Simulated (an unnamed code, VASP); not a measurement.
W16N: VASP beside the unnamed code

```
W N
1.0
     6.32000    0.00000    0.00000
     0.00000    6.32000    0.00000
     0.00000    0.00000    6.32000
W N
16 1
Direct
  0.01601 0.99124 0.00041
  0.49848 0.99121 0.00045
  0.01601 0.50881 0.00041
  0.00704 0.00024 0.50047
  0.25722 0.25003 0.24881
  0.49848 0.50884 0.00045
  0.50746 0.00024 0.50041
  0.75720 0.25002 0.20517
  0.00704 0.49981 0.50047
  0.25720 0.75002 0.25605
  0.25726 0.25003 0.75201
  0.50746 0.49980 0.50041
  0.75728 0.75003 0.24885
  0.75720 0.25003 0.79591
  0.25724 0.75002 0.74484
  0.75724 0.75003 0.75196
  0.75724 0.25002 0.50054
```

Alike in both runs: functional PBE; dispersion D3(BJ); k mesh 3 × 3 × 3; occupations fermi-dirac, width 0.1 eV; no spin polarisation.

The unnamed code relaxed the structure, and its values are those at the end. VASP's run is a single point on that final structure, the one shown.

|  | VASP | unnamed code |
| --- | --- | --- |
| version | VASP 6.6.1 | unnamed code |
| potentials or method | VASP PAW PBE potentials, release 64 (W_sv, N) | scalar-relativistic, plane waves, PAW |
| plane-wave cutoff (eV) | 520 | 420 |
| valence electrons in the cell | 229 | 229 |

VASP gave:

| Quantity | Value |
| --- | --- |
| rms of the force components (eV/Å) | 0.018 |

Problem. What did the unnamed code give for the same quantities?

Solution. rms of the force components (eV/Å): 0.006.

Spin-orbit coupling is off throughout.

Run times:

|  | VASP | unnamed code |
| --- | --- | --- |
| wall time | not given | 141 s |
| run on | 1 core | 4 threads |
| processor | Intel Xeon 6975P-C (Granite Rapids) | Intel Xeon Platinum 8488C (Sapphire Rapids) |
| launch command | `mpirun -np 1 vasp_std > vasp.out` | `dft run input.yaml --threads 4 --pin off --max-ram 10240MiB --backend cpu --events-out ev --progress --plain --runs-dir out` |

Each time is that of a single run on a host shared with other jobs, which can slow it. The unnamed code's time covers its whole relaxation, of 18 steps. The unnamed code was a development build. These times show the scale of the cost.
